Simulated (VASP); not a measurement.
# ScAlH6 (P1) in VASP: relaxation of cell and atoms with PBEsol

Aim: the relaxation of cell and atoms of ScAlH6 with PBEsol.

Everything below comes from runs of VASP 6.6.1. Logs are shortened: lines on timing, memory, paths and dates and some standing lists are left out, and cuts for length are marked.

### Step 1. The cell of the first run

The typed cell holds 8 atoms: a = 3.915 Å, b = 3.868 Å, c = 3.922 Å, α = 100.41°, β = 98.38°, γ = 98.94°.

### Step 2. Relaxation of cell and atoms, PBEsol

File INCAR:

```
SYSTEM = ScAlH6
PREC = Accurate ; ENCUT = 600
EDIFF = 1E-6 ; ISMEAR = -1
SIGMA = 0.05 ; LREAL = .False.
LASPH = .True. ; NELM = 100
ALGO = Normal ; ISIF = 3
LWAVE = .False. ; LCHARG = .False.
GGA = PS ; IBRION = 2
NSW = 100 ; EDIFFG = -0.01
```

File KPOINTS:

```
regular mesh
0
Gamma
  4 4 4
  0 0 0
```

File POSCAR:

```
ScAlH6
1.0
    2.9734772200      1.7056158325      1.8918006245
   -2.9416328852      1.7362958599      1.8143713309
    0.0424918506     -3.4515136360      1.8617475116
Sc Al H
1 1 6
Direct
    0.5020200286      0.4912615298      0.5051150047
   -0.0038159198     -0.0680331112     -0.0094042522
    0.9757675213      0.3564342596      0.3407254551
    0.3288935513      0.9853412199      0.3273281986
    0.3370720591      0.3392728305      0.9309862607
    0.0392362639      0.6643276733      0.6414758622
    0.6956309160      0.0416745522      0.6659849896
    0.6895403484      0.6924816634      0.0824430700
```

Potentials or basis: VASP PAW PBE potentials, release 64 (Sc_sv, Al, H).

Started as:

```bash
$ cat potpaw_PBE.64/Sc_sv/POTCAR potpaw_PBE.64/Al/POTCAR potpaw_PBE.64/H/POTCAR > POTCAR
$ mpirun -np 1 vasp_std > vasp.out
```

OUTCAR:

```text
SYSTEM = ScAlH6
   PREC = Accurate
   ENCUT = 600
   EDIFF = 1E-6
   ISMEAR = -1
   LREAL = .False.
   LASPH = .True.
   NELM = 100
   ISIF = 3
   GGA = PS
   IBRION = 2
   NSW = 100
   EDIFFG = -0.01

 ion  position               nearest neighbor table
   1  0.502  0.491  0.505-   4 1.93   3 2.02   5 2.03   6 2.06   7 2.09   8 2.13   6 2.13   3 2.16
                             2 2.65   2 2.93   2 3.38
   2  0.996  0.932  0.991-   8 1.53   6 1.61   4 1.67   7 1.76   3 1.96   5 1.97   1 2.65   1 2.93
                             1 3.38
   3  0.976  0.356  0.341-   2 1.96   1 2.02   1 2.16
   4  0.329  0.985  0.327-   2 1.67   1 1.93
   5  0.337  0.339  0.931-   2 1.97   1 2.03
   6  0.039  0.664  0.641-   2 1.61   1 2.06   1 2.13
   7  0.696  0.042  0.666-   2 1.76   1 2.09
   8  0.690  0.692  0.082-   2 1.53   1 2.13

  LATTYP: Found a triclinic cell.
 ALAT       =     3.8677992025
 B/A-ratio  =     1.5473999665
 C/A-ratio  =     1.0122820051
 COS(alpha) =     0.0048838020
 COS(beta)  =     0.1553788151
 COS(gamma) =     0.7646070026

  Lattice vectors:

 A1 = (  -2.9416328852,   1.7362958599,   1.8143713309)
 A2 = (  -2.9841247358,   5.1878094959,  -0.0473761807)
 A3 = (  -2.9734772200,  -1.7056158325,  -1.8918006245)

Analysis of symmetry for initial positions (statically):
=====================================================================
 Subroutine PRICEL returns:
 Original cell was already a primitive cell.

 Routine SETGRP: Setting up the symmetry group for a
 triclinic supercell.

 Subroutine GETGRP returns: Found  1 space group operations
 (whereof  1 operations were pure point group operations)
 out of a pool of  2 trial point group operations.

The static configuration has the point symmetry C_1 .

Analysis of symmetry for dynamics (positions and initial velocities):
=====================================================================
 Subroutine PRICEL returns:
 Original cell was already a primitive cell.

 Routine SETGRP: Setting up the symmetry group for a
 triclinic supercell.

 Subroutine GETGRP returns: Found  1 space group operations
 (whereof  1 operations were pure point group operations)
 out of a pool of  2 trial point group operations.

The dynamic configuration has the point symmetry C_1 .

 Subroutine INISYM returns: Found  1 space group operations
 (whereof  1 operations are pure point group operations),
 and found     1 'primitive' translations

----------------------------------------------------------------------------------------

                                     Primitive cell

  volume of cell :      56.7733

  direct lattice vectors                    reciprocal lattice vectors
     2.973477220  1.705615832  1.891800625     0.167241972  0.097821998  0.177536180
    -2.941632885  1.736295860  1.814371331    -0.170943183  0.096092381  0.182048240
     0.042491851 -3.451513636  1.861747512    -0.003348498 -0.193048186  0.179312090

  length of vectors
     3.915303532  3.867799202  3.921843410     0.262789109  0.267575932  0.263498843

  position of ions in fractional coordinates (direct lattice)
     0.502020029  0.491261530  0.505115005
     0.996184080  0.931966889  0.990595748
     0.975767521  0.356434260  0.340725455
     0.328893551  0.985341220  0.327328199
     0.337072059  0.339272831  0.930986261
     0.039236264  0.664327673  0.641475862
     0.695630916  0.041674552  0.665984990
     0.689540348  0.692481663  0.082443070

  ion indices of the primitive-cell ions
   primitive index   ion index
                 1           1
                 2           2
                 3           3
                 4           4
                 5           5
                 6           6
                 7           7
                 8           8

----------------------------------------------------------------------------------------

 KPOINTS: regular mesh

Automatic generation of k-mesh.
 Grid dimensions read from file:
 generate k-points for:    4    4    4
[... 24 lines left out ...]
 -0.000000  0.250000  0.000000      2.000000
  0.250000  0.250000  0.000000      2.000000
  0.500000  0.250000  0.000000      2.000000
[... 16 lines left out ...]
 -0.000000 -0.250000  0.250000      2.000000
  0.250000 -0.250000  0.250000      2.000000
 [... further k-points ...]
   k-points           NKPTS =     36   k-points in BZ     NKDIM =     36   number of bands    NBANDS=     15
   number of dos      NEDOS =    301   number of ions     NIONS =      8
   total plane-waves  NPLWV =  32768
   dimension x,y,z NGX =    32 NGY =   32 NGZ =   32
   dimension x,y,z NGXF=    64 NGYF=   64 NGZF=   64
   ions per type =               1   1   6
   NGX,Y,Z   is equivalent  to a cutoff of  13.59, 13.75, 13.56 a.u.
   NGXF,Y,Z  is equivalent  to a cutoff of  27.17, 27.51, 27.13 a.u.
 SYSTEM =  ScAlH6
   PREC   = accura    normal or accurate (medium, high low for compatibility)
   ISTART =      0    job   : 0-new  1-cont  2-samecut
   ICHARG =      2    charge: 1-file 2-atom 10-const
   ISPIN  =      1    spin polarized calculation?
   LNONCOLLINEAR =      F non collinear calculations
   LSORBIT =      F    spin-orbit coupling
   LASPH  =      T    aspherical Exc in radial PAW
   ENCUT  =  600.0 eV  44.10 Ry    6.64 a.u.   7.82  7.72  7.83*2*pi/ulx,y,z
   NELM   =    100;   NELMIN=  2; NELMDL= -5     # of ELM steps
   EDIFF  = 0.1E-05   stopping-criterion for ELM
   LREAL  =      F    real-space projection
   EDIFFG = -.1E-01   stopping-criterion for IOM
   NSW    =    100    number of steps for IOM
   IBRION =      2    ionic relax: 0-MD 1-quasi-New 2-CG
   NFREE  =      1    steps in history (QN), initial steepest desc. (CG)
   ISIF   =      3    stress and relaxation
   ISYM   =      2    0-nonsym 1-usesym 2-fastsym
   POTIM  = 0.5000    time-step for ionic-motion
   TEBEG  =    0.0;   TEEND  =   0.0 temperature during run
   PSTRESS=    0.0 pullay stress
   NELECT =      20.0000    total number of electrons
   NUPDOWN=      -1.0000    fix difference up-down
   EMIN   =  10.00;   EMAX   =-10.00  energy-range for DOS
   EFERMI =   0.00;   METHOD = LEGACY
   ISMEAR =    -1;   SIGMA  =   0.05  broadening in eV -4-tet -1-fermi 0-gaus
   EFERMI_NEDOS =   21; number of points for ismear=-14 and -15
   IALGO  =     38    algorithm
   IMIX   =      4    mixing-type and parameters
     AMIX     =   0.40;   BMIX     =  1.00
     AMIX_MAG =   1.60;   BMIX_MAG =  1.00
  volume/ion in A,a.u.               =       7.10        47.89
  Fermi-wavevector in a.u.,A,eV,Ry     =   1.156210  2.184921 18.188575  1.336823
  Thomas-Fermi vector in A             =   2.292833
   LORBIT       =      0    0 simple, 1 ext, 2 COOP (PROOUT), +10 PAW based schemes
   GGA     = PS    functional components
   LHFCALC =     F    Hartree Fock is set to
   AEXX    =    0.0000 exact exchange contribution
   IVDW    =     0    specifies the selected vdW correction
   LEPSILON=     F    determine dielectric tensor
   LRPA    =     F    only Hartree local field effects (RPA)
 conjugate gradient relaxation of ions
 non-spin polarized calculation
  energy-cutoff  :      600.00
  volume of cell :       56.77
 maximum number of plane-waves:      1906
   NGX = 15   NGY = 15   NGZ = 15

--------------------------------------- Ionic step        1  -------------------------------------------

 number of electron      20.0000003 magnetization

 Free energy of the ion-electron system (eV)
  ---------------------------------------------------
  ext. energy  EPLUGINS =         0.00000000
  ---------------------------------------------------
  free energy    TOTEN  =       -31.15439951 eV

  energy without entropy =      -31.15403715  energy(sigma->0) =      -31.15421833

------------------------ aborting loop because EDIFF is reached ----------------------------------------

  FORCE on cell =-STRESS in cart. coord.  units (eV):
  Direction    XX          YY          ZZ          XY          YZ          ZX
  --------------------------------------------------------------------------------------
  -------------------------------------------------------------------------------------
  Total        0.8352044      0.8289644      3.7149941      0.7743993      0.9030849     -0.0811750
  in kB       23.5699958     23.3939003    104.8394865     21.8540376     25.4856271     -2.2908094
  external PRESSURE =      50.6011275 kB  Pullay stress =       0.0000000 kB
[... 107 lines left out ...]
  FREE ENERGIE OF THE ION-ELECTRON SYSTEM (eV)
  ---------------------------------------------------
  free  energy   TOTEN  =       -31.6719023642 eV

  energy  without entropy=      -31.6718670614  energy(sigma->0) =      -31.67188471

[... ionic steps 4 to 73 ...]

--------------------------------------- Ionic step       74  -------------------------------------------

 number of electron      19.9999998 magnetization

------------------------ aborting loop because EDIFF is reached ----------------------------------------
[... 79 lines left out ...]
--------------------------------------- Ionic step       76  -------------------------------------------

 number of electron      19.9999998 magnetization

 Free energy of the ion-electron system (eV)
  ---------------------------------------------------
  ext. energy  EPLUGINS =         0.00000000
  ---------------------------------------------------
  free energy    TOTEN  =       -31.97164665 eV

  energy without entropy =      -31.97164651  energy(sigma->0) =      -31.97164658

 E-fermi :   4.2131     XC(G=0): -10.3973

 val. band max:        3.5617064121   @ k =   0.0000   0.0000   0.5000
 cond. band min:       4.9001517412   @ k =   0.0000   0.0000   0.0000
 fundamental gap:      1.3384453291
 Fermi energy:         4.2131369577

 k-point     1 :       0.0000    0.0000    0.0000
  band No.  band energies     occupation
      1     -45.5242      2.00000
      2     -24.2458      2.00000
      3     -24.2318      2.00000
      4     -24.2188      2.00000
      5      -6.7758      2.00000
      6       0.0210      2.00000
      7       0.0455      2.00000
      8       1.0683      2.00000
      9       1.9257      2.00000
     10       2.0277      2.00000
     11       4.9002      0.00000
     12       5.8156      0.00000
     13       5.8298      0.00000
     14       8.5974      0.00000
[... 401 lines left out ...]
      2     -24.2636      2.00000
      3     -24.2540      2.00000
      4     -24.2479      2.00000
      5      -5.1363      2.00000
      6      -1.1954      2.00000
      7      -0.9444      2.00000
      8      -0.0274      2.00000
      9       1.0345      2.00000
     10       2.2819      2.00000
     11       5.8204      0.00000
     12       6.3366      0.00000
     13       7.0280      0.00000
     14       7.2739      0.00000
     15       7.7887      0.00000

 [... further k-points ...]

------------------------ aborting loop because EDIFF is reached ----------------------------------------

  FORCE on cell =-STRESS in cart. coord.  units (eV):
  Direction    XX          YY          ZZ          XY          YZ          ZX
  --------------------------------------------------------------------------------------
  -------------------------------------------------------------------------------------
  Total       -0.0031357     -0.0004233     -0.0002606      0.0021894      0.0023068      0.0025785
  in kB       -0.0888722     -0.0119957     -0.0073860      0.0620531      0.0653795      0.0730782
  external PRESSURE =      -0.0360846 kB  Pullay stress =       0.0000000 kB
[... 23 lines left out ...]
  FREE ENERGIE OF THE ION-ELECTRON SYSTEM (eV)
  ---------------------------------------------------
  free  energy   TOTEN  =       -31.9716466499 eV

  energy  without entropy=      -31.9716465086  energy(sigma->0) =      -31.97164658

 reached required accuracy - stopping structural energy minimisation
```

Run time: 18 min. Hardware: 1 thread of Intel Xeon 6975P-C (Granite Rapids), shared host; peak memory 0.22 GiB.

What came out:

```yaml
Free_energy: -31.9716 eV
Relaxed_volume: 7.07 Å³/atom
Relaxed_cell: a = 3.886 Å, b = 3.865 Å, c = 3.903 Å, α = 98.49°, β = 98.69°, γ = 97.97°
Space_group_after_relaxing_to_0.1_Å: P1 (No. 1)
Energy_gained_by_relaxing: 102.2 meV/atom
Ionic_steps: 76
Pressure_after_relaxing: 0.0 GPa
Largest_force_after_relaxing: 0.006 eV/Å
Band_gap_on_the_k_mesh: 1.34 eV (least direct gap 1.75 eV)
```

Forces on the atoms (eV/Å):
```
Sc   0.002 -0.005  0.003
Al   0.003  0.002 -0.004
H   -0.002  0.000  0.000
H   -0.001  0.002 -0.005
H    0.000 -0.002  0.002
H   -0.003  0.003  0.003
H    0.000 -0.004  0.000
H    0.001  0.003  0.002
```

Step by step:
```tsv
step	energy change (eV)	largest force (eV/Å)	pressure (GPa)	volume (Å³)
1	0.0000	3.9131	5.06	56.77
3	-0.5175	1.2240	-1.27	58.65
5	-0.6768	0.4929	-0.90	58.40
7	-0.7248	0.4655	0.52	57.70
9	-0.7405	0.2585	0.45	57.77
11	-0.7478	0.0786	-0.42	58.18
13	-0.7499	0.1096	0.14	57.86
15	-0.7508	0.0547	0.20	57.81
17	-0.7514	0.0355	-0.08	57.95
19	-0.7519	0.0603	0.02	57.92
21	-0.7525	0.0429	0.09	57.92
23	-0.7526	0.0812	0.16	57.91
25	-0.7534	0.0445	0.13	57.98
27	-0.7537	0.0552	0.13	58.04
29	-0.7553	0.0487	-0.05	58.25
31	-0.7556	0.0612	-0.13	58.37
33	-0.7571	0.1033	0.10	58.44
35	-0.7580	0.0471	0.13	58.57
37	-0.7591	0.0405	-0.24	58.86
39	-0.7605	0.0502	0.11	58.72
41	-0.7615	0.1060	-0.03	58.78
43	-0.7631	0.0623	-0.13	58.82
45	-0.7642	0.2809	-0.66	58.96
47	-0.7657	0.1620	-0.43	58.89
49	-0.7700	0.1419	-0.42	58.78
51	-0.7759	0.1866	-0.32	58.47
53	-0.7892	0.1896	0.06	57.90
55	-0.8002	0.2156	-0.19	57.66
57	-0.8062	0.0862	-0.13	57.35
59	-0.8104	0.0630	0.03	57.08
61	-0.8137	0.0426	-0.08	56.88
63	-0.8154	0.0384	0.00	56.64
65	-0.8162	0.0785	-0.02	56.52
67	-0.8167	0.0371	0.14	56.41
69	-0.8170	0.0175	-0.01	56.49
71	-0.8172	0.0104	0.01	56.50
73	-0.8172	0.0219	-0.02	56.53
75	-0.8172	0.0157	0.00	56.53
76	-0.8172	0.0060	0.00	56.53
```

Final structure:
```
CELL_PARAMETERS angstrom
2.92982 1.71321 1.89161
-2.91867 1.69762 1.88171
-0.00490 -3.41538 1.88942
ATOMIC_POSITIONS crystal
Sc 0.48905 0.48694 0.52113
Al 0.00775 0.00395 0.99284
H 0.96876 0.38556 0.26650
H 0.27356 0.95269 0.37458
H 0.38946 0.26275 0.94357
H 0.06477 0.62280 0.73283
H 0.74071 0.05629 0.61630
H 0.63028 0.73180 0.03691
```

Caveat: the k points lie up to 0.42 Å⁻¹ apart in the final cell; the PAW data sets were made with another functional, which shifts forces and pressure a little.
